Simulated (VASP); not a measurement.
# Te2Mo (R3m) in VASP: relaxation of cell and atoms with PBE

Aim: the relaxation of cell and atoms of Te2Mo with PBE.

Everything below comes from runs of VASP 6.6.1. Logs are shortened: lines on timing, memory, paths and dates and some standing lists are left out, and cuts for length are marked.

## 1. The cell of the first run

It takes space group R3m (No. 160, trigonal). The conventional cell has a = 3.555 Å, b = 3.555 Å, c = 24.801 Å, α = 90.00°, β = 90.00°, γ = 120.00°. Mo (site symmetry 3m) has 6 Te at 2.74 Å and 6 Mo at 3.55 Å within 3.6 Å. Within 3.7 Å of Te (site symmetry 3m) lie 3 Mo at 2.74 Å and 7 Te at 3.55 to 3.62 Å. Te (site symmetry 3m) has 3 Mo at 2.74 Å and 7 Te at 3.55 to 3.62 Å within 3.7 Å.

## 2. Relaxation of cell and atoms, PBE

The input, INCAR:

```
SYSTEM = Te2Mo
  PREC = Accurate
  ENCUT = 600
  EDIFF = 1E-6
  ISMEAR = 0
  SIGMA = 0.02
  LREAL = .False.
  LASPH = .True.
  NELM = 100
  ALGO = Normal
  ISIF = 3
  LWAVE = .False.
  LCHARG = .False.
  GGA = PE
  IBRION = 2
  NSW = 80
  EDIFFG = -0.01
```

The input, KPOINTS:

```
regular mesh
0
Gamma
  12 12 12
  0 0 0
```

The input, POSCAR:

```
Te2Mo
1.0
    1.7772538738      1.0260980025      8.2671603527
   -1.7772538738      1.0260980025      8.2671603527
    0.0000000000     -2.0521960049      8.2671603527
Mo Te
1 2
Direct
    0.9997762244      0.9997762244      0.9997762244
    0.4060857833      0.4060857833      0.4060857833
    0.2601389923      0.2601389923      0.2601389923
```

Potentials or basis: VASP PAW PBE potentials, release 64 (Mo_sv, Te).

Command:

```console
$ cat potpaw_PBE.64/Mo_sv/POTCAR potpaw_PBE.64/Te/POTCAR > POTCAR
$ mpirun -np 1 vasp_std > vasp.out
```

OUTCAR:

```text
SYSTEM = Te2Mo
   PREC = Accurate
   ENCUT = 600
   EDIFF = 1E-6
   ISMEAR = 0
   LREAL = .False.
   LASPH = .True.
   NELM = 100
   ISIF = 3
   GGA = PE
   IBRION = 2
   NSW = 80
   EDIFFG = -0.01

 ion  position               nearest neighbor table
   1  1.000  1.000  1.000-   3 2.74   3 2.74   3 2.74   2 2.74   2 2.74   2 2.74
   2  0.406  0.406  0.406-   1 2.74   1 2.74   1 2.74   3 3.62
   3  0.260  0.260  0.260-   1 2.74   1 2.74   1 2.74   2 3.62

  LATTYP: Found a trigonal (rhomboedric) cell.
 ALAT       =     8.5180660211
 COS(alpha) =     0.9129343331

  Lattice vectors:

 A1 = (   1.7772538738,   1.0260980025,   8.2671603527)
 A2 = (  -1.7772538738,   1.0260980025,   8.2671603527)
 A3 = (   0.0000000000,  -2.0521960049,   8.2671603527)

Analysis of symmetry for initial positions (statically):
=====================================================================
 Subroutine PRICEL returns:
 Original cell was already a primitive cell.

 Routine SETGRP: Setting up the symmetry group for a
 trigonal (rhombohedral) supercell.

 Subroutine GETGRP returns: Found  6 space group operations
 (whereof  6 operations were pure point group operations)
 out of a pool of 12 trial point group operations.

The static configuration has the point symmetry C_3v.

Analysis of symmetry for dynamics (positions and initial velocities):
=====================================================================
 Subroutine PRICEL returns:
 Original cell was already a primitive cell.

 Routine SETGRP: Setting up the symmetry group for a
 trigonal (rhombohedral) supercell.

 Subroutine GETGRP returns: Found  6 space group operations
 (whereof  6 operations were pure point group operations)
 out of a pool of 12 trial point group operations.

The dynamic configuration has the point symmetry C_3v.

 Subroutine INISYM returns: Found  6 space group operations
 (whereof  6 operations are pure point group operations),
 and found     1 'primitive' translations

----------------------------------------------------------------------------------------

                                     Primitive cell

  volume of cell :      90.4578

  direct lattice vectors                    reciprocal lattice vectors
     1.777253874  1.026098002  8.267160353     0.281332908  0.162427630  0.040320173
    -1.777253874  1.026098002  8.267160353    -0.281332908  0.162427630  0.040320173
     0.000000000 -2.052196005  8.267160353     0.000000000 -0.324855260  0.040320173

  length of vectors
     8.518066021  8.518066021  8.518066021     0.327347913  0.327347913  0.327347913

  position of ions in fractional coordinates (direct lattice)
     0.999776224  0.999776224  0.999776224
     0.406085783  0.406085783  0.406085783
     0.260138992  0.260138992  0.260138992

  ion indices of the primitive-cell ions
   primitive index   ion index
                 1           1
                 2           2
                 3           3

----------------------------------------------------------------------------------------

 KPOINTS: regular mesh

Automatic generation of k-mesh.
 Grid dimensions read from file:
 generate k-points for:   12   12   12

 Generating k-lattice:

  Cartesian coordinates                     Fractional coordinates (reciprocal lattice)
     0.023444409  0.013535636  0.003360014     0.083333333 -0.000000000  0.000000000
    -0.023444409  0.013535636  0.003360014    -0.000000000  0.083333333  0.000000000
     0.000000000 -0.027071272  0.003360014     0.000000000  0.000000000  0.083333333

  Length of vectors
     0.027278993  0.027278993  0.027278993

  Shift w.r.t. Gamma in fractional coordinates (k-lattice)
     0.000000000  0.000000000  0.000000000

 Subroutine IBZKPT returns following result:
 ===========================================

 Found    189 irreducible k-points:

 Following reciprocal coordinates:
            Coordinates               Weight
  0.000000  0.000000  0.000000      1.000000
  0.083333 -0.000000 -0.000000      6.000000
  0.166667  0.000000 -0.000000      6.000000
  0.250000  0.000000 -0.000000      6.000000
  0.333333 -0.000000 -0.000000      6.000000
  0.416667  0.000000  0.000000      6.000000
[... 16 lines left out ...]
  0.500000  0.166667 -0.000000     12.000000
 -0.416667  0.166667  0.000000     12.000000
 [... further k-points ...]
   k-points           NKPTS =    189   k-points in BZ     NKDIM =    189   number of bands    NBANDS=     17
   number of dos      NEDOS =    301   number of ions     NIONS =      3
   total plane-waves  NPLWV = 343000
   dimension x,y,z NGX =    70 NGY =   70 NGZ =   70
   dimension x,y,z NGXF=   140 NGYF=  140 NGZF=  140
   ions per type =               1   2
   NGX,Y,Z   is equivalent  to a cutoff of  13.66, 13.66, 13.66 a.u.
   NGXF,Y,Z  is equivalent  to a cutoff of  27.32, 27.32, 27.32 a.u.
 SYSTEM =  Te2Mo
   PREC   = accura    normal or accurate (medium, high low for compatibility)
   ISTART =      0    job   : 0-new  1-cont  2-samecut
   ICHARG =      2    charge: 1-file 2-atom 10-const
   ISPIN  =      1    spin polarized calculation?
   LNONCOLLINEAR =      F non collinear calculations
   LSORBIT =      F    spin-orbit coupling
   LASPH  =      T    aspherical Exc in radial PAW
   ENCUT  =  600.0 eV  44.10 Ry    6.64 a.u.  17.01 17.01 17.01*2*pi/ulx,y,z
   NELM   =    100;   NELMIN=  2; NELMDL= -5     # of ELM steps
   EDIFF  = 0.1E-05   stopping-criterion for ELM
   LREAL  =      F    real-space projection
   EDIFFG = -.1E-01   stopping-criterion for IOM
   NSW    =     80    number of steps for IOM
   IBRION =      2    ionic relax: 0-MD 1-quasi-New 2-CG
   NFREE  =      1    steps in history (QN), initial steepest desc. (CG)
   ISIF   =      3    stress and relaxation
   ISYM   =      2    0-nonsym 1-usesym 2-fastsym
   POTIM  = 0.5000    time-step for ionic-motion
   TEBEG  =    0.0;   TEEND  =   0.0 temperature during run
   PSTRESS=    0.0 pullay stress
   NELECT =      26.0000    total number of electrons
   NUPDOWN=      -1.0000    fix difference up-down
   EMIN   =  10.00;   EMAX   =-10.00  energy-range for DOS
   EFERMI =   0.00;   METHOD = LEGACY
   ISMEAR =     0;   SIGMA  =   0.02  broadening in eV -4-tet -1-fermi 0-gaus
   EFERMI_NEDOS =   21; number of points for ismear=-14 and -15
   IALGO  =     38    algorithm
   IMIX   =      4    mixing-type and parameters
     AMIX     =   0.40;   BMIX     =  1.00
     AMIX_MAG =   1.60;   BMIX_MAG =  1.00
  volume/ion in A,a.u.               =      30.15       203.48
  Fermi-wavevector in a.u.,A,eV,Ry     =   1.080398  2.041657 15.881549  1.167261
  Thomas-Fermi vector in A             =   2.216388
   LORBIT       =      0    0 simple, 1 ext, 2 COOP (PROOUT), +10 PAW based schemes
   GGA     = PE    functional components
   LHFCALC =     F    Hartree Fock is set to
   AEXX    =    0.0000 exact exchange contribution
   IVDW    =     0    specifies the selected vdW correction
   LEPSILON=     F    determine dielectric tensor
   LRPA    =     F    only Hartree local field effects (RPA)
 conjugate gradient relaxation of ions
 non-spin polarized calculation
 Gauss-broadening in eV      SIGMA  =   0.02
  energy-cutoff  :      600.00
  volume of cell :       90.46
 maximum number of plane-waves:      3042
 NGX is ok and might be reduce to    70
   NGX = 33   NGY = 33   NGZ = 33

--------------------------------------- Ionic step        1  -------------------------------------------

 number of electron      26.0000001 magnetization

 Free energy of the ion-electron system (eV)
  ---------------------------------------------------
  ext. energy  EPLUGINS =         0.00000000
  ---------------------------------------------------
  free energy    TOTEN  =       -18.03368180 eV

  energy without entropy =      -18.03368180  energy(sigma->0) =      -18.03368180

------------------------ aborting loop because EDIFF is reached ----------------------------------------

  FORCE on cell =-STRESS in cart. coord.  units (eV):
  Direction    XX          YY          ZZ          XY          YZ          ZX
  --------------------------------------------------------------------------------------
  -------------------------------------------------------------------------------------
  Total       -0.0232333     -0.0232333     -0.0712373      0.0000000     -0.0000000     -0.0000000
  in kB       -0.4115052     -0.4115052     -1.2617468      0.0000000     -0.0000000     -0.0000000
  external PRESSURE =      -0.6949191 kB  Pullay stress =       0.0000000 kB

 VOLUME and BASIS-vectors are now :
 -----------------------------------------------------------------------------
  energy-cutoff  :      600.00
  volume of cell :       90.46
      direct lattice vectors                 reciprocal lattice vectors
     1.777253874  1.026098002  8.267160353     0.281332908  0.162427630  0.040320173
    -1.777253874  1.026098002  8.267160353    -0.281332908  0.162427630  0.040320173
     0.000000000 -2.052196005  8.267160353     0.000000000 -0.324855260  0.040320173
[... 186 lines left out ...]
 POSITION                                       TOTAL-FORCE (eV/Angst)
 -----------------------------------------------------------------------------------
     -0.00000      0.00000     24.78255        -0.000000      0.000000      0.000019
     -0.00000      0.00000     10.06650        -0.000000      0.000000      0.001927
     -0.00000      0.00000      6.44796         0.000000     -0.000000     -0.001946
 -----------------------------------------------------------------------------------
    total drift:                               -0.000000      0.000000      0.000114

  FREE ENERGIE OF THE ION-ELECTRON SYSTEM (eV)
  ---------------------------------------------------
  free  energy   TOTEN  =       -18.0337096649 eV

  energy  without entropy=      -18.0337096649  energy(sigma->0) =      -18.03370966

--------------------------------------- Ionic step        7  -------------------------------------------

 number of electron      26.0000001 magnetization

 Free energy of the ion-electron system (eV)
  ---------------------------------------------------
  ext. energy  EPLUGINS =         0.00000000
  ---------------------------------------------------
  free energy    TOTEN  =       -18.03371028 eV

  energy without entropy =      -18.03371028  energy(sigma->0) =      -18.03371028

 E-fermi :   5.9262     XC(G=0):  -9.2140

 val. band max:        5.7810993655   @ k =  -0.1667   0.5000   0.1667
 cond. band min:       6.8600717242   @ k =  -0.1667   0.5000   0.1667
 fundamental gap:      1.0789723586
 Fermi energy:         5.9261968367

 k-point     1 :       0.0000    0.0000    0.0000
  band No.  band energies     occupation
      1     -54.9092      2.00000
      2     -29.0557      2.00000
      3     -28.9516      2.00000
      4     -28.9516      2.00000
      5      -6.7630      2.00000
      6      -5.7903      2.00000
[... 9 lines left out ...]
     16       9.1109      0.00000
     17       9.1109      0.00000
[... 441 lines left out ...]
 k-point    24 :      -0.4167    0.1667    0.0000
  band No.  band energies     occupation
      1     -54.9004      2.00000
      2     -29.0569      2.00000
      3     -29.0290      2.00000
      4     -28.9962      2.00000
      5      -4.6971      2.00000
      6      -4.4185      2.00000
[... 9 lines left out ...]
     16       8.1830      0.00000
     17       9.4399      0.00000

 [... further k-points ...]

------------------------ aborting loop because EDIFF is reached ----------------------------------------

  FORCE on cell =-STRESS in cart. coord.  units (eV):
  Direction    XX          YY          ZZ          XY          YZ          ZX
  --------------------------------------------------------------------------------------
  -------------------------------------------------------------------------------------
  Total       -0.0121054     -0.0121054     -0.0250989      0.0000000     -0.0000000     -0.0000000
  in kB       -0.2145041     -0.2145041     -0.4447448      0.0000000     -0.0000000     -0.0000000
  external PRESSURE =      -0.2912510 kB  Pullay stress =       0.0000000 kB

 VOLUME and BASIS-vectors are now :
 -----------------------------------------------------------------------------
  energy-cutoff  :      600.00
  volume of cell :       90.42
      direct lattice vectors                 reciprocal lattice vectors
     1.777335097  1.026144896  8.262747064     0.281320051  0.162420207  0.040341708
    -1.777335097  1.026144896  8.262747064    -0.281320051  0.162420207  0.040341708
     0.000000000 -2.052289793  8.262747064     0.000000000 -0.324840414  0.040341708

 POSITION                                       TOTAL-FORCE (eV/Angst)
 -----------------------------------------------------------------------------------
      0.00000      0.00000     24.78269         0.000000      0.000000      0.000004
      0.00000      0.00000     10.06649         0.000000      0.000000      0.002655
      0.00000      0.00000      6.44806        -0.000000     -0.000000     -0.002658
 -----------------------------------------------------------------------------------
    total drift:                                0.000000      0.000000      0.000113

  FREE ENERGIE OF THE ION-ELECTRON SYSTEM (eV)
  ---------------------------------------------------
  free  energy   TOTEN  =       -18.0337102792 eV

  energy  without entropy=      -18.0337102792  energy(sigma->0) =      -18.03371028

 reached required accuracy - stopping structural energy minimisation
```

Run time: 42 min. Hardware: 1 thread of Intel Xeon 6975P-C (Granite Rapids), shared host; peak memory 1 GiB.

Results:

- Free energy: -18.0337 eV
- Relaxed volume: 30.14 Å³/atom
- Relaxed cell: a = 8.514 Å, b = 8.514 Å, c = 8.514 Å, α = 24.10°, β = 24.10°, γ = 24.10°
- Space group after relaxing (to 0.1 Å): R3m (No. 160)
- Energy gained by relaxing: 0.0 meV/atom
- Ionic steps: 7
- Pressure after relaxing: 0.0 GPa
- Band gap on the k mesh: 1.08 eV

Forces on the atoms (eV/Å):
```
Mo   0.000  0.000  0.000
Te   0.000  0.000  0.003
Te   0.000  0.000 -0.003
```

Final structure:
```cif
data_structure
_symmetry_space_group_name_H-M 'P 1'
_symmetry_Int_Tables_number 1
_cell_length_a 8.5138
_cell_length_b 8.5138
_cell_length_c 8.5138
_cell_angle_alpha 24.099
_cell_angle_beta 24.099
_cell_angle_gamma 24.099
_cell_volume 90.42
loop_
_atom_site_label
_atom_site_type_symbol
_atom_site_fract_x
_atom_site_fract_y
_atom_site_fract_z
_atom_site_occupancy
Mo1 Mo 0.99978 0.99978 0.99978 1
Te1 Te 0.40610 0.40610 0.40610 1
Te2 Te 0.26013 0.26013 0.26013 1
```

Levels at points of the mesh, in eV from the valence-band top:
```csv
k point,band 10,band 11,band 12,band 13,band 14,band 15,band 16,band 17
"(0.00, 0.00, 0.00)",-1.27,-0.87,-0.87,-0.63,3.04,3.04,3.33,3.33
"(0.50, 0.00, 0.00)",-2.27,-1.54,-0.76,-0.30,1.40,1.70,3.32,3.60
"(0.50, 0.50, 0.00)",-2.26,-1.69,-0.70,-0.33,1.39,1.75,3.10,3.68
"(0.50, 0.50, 0.50)",-1.64,-0.87,-0.87,-0.25,3.06,3.06,3.31,3.31
```

Caveat: spin-orbit coupling is left out, which moves the levels of the heavy elements. A k mesh can miss the band edges.
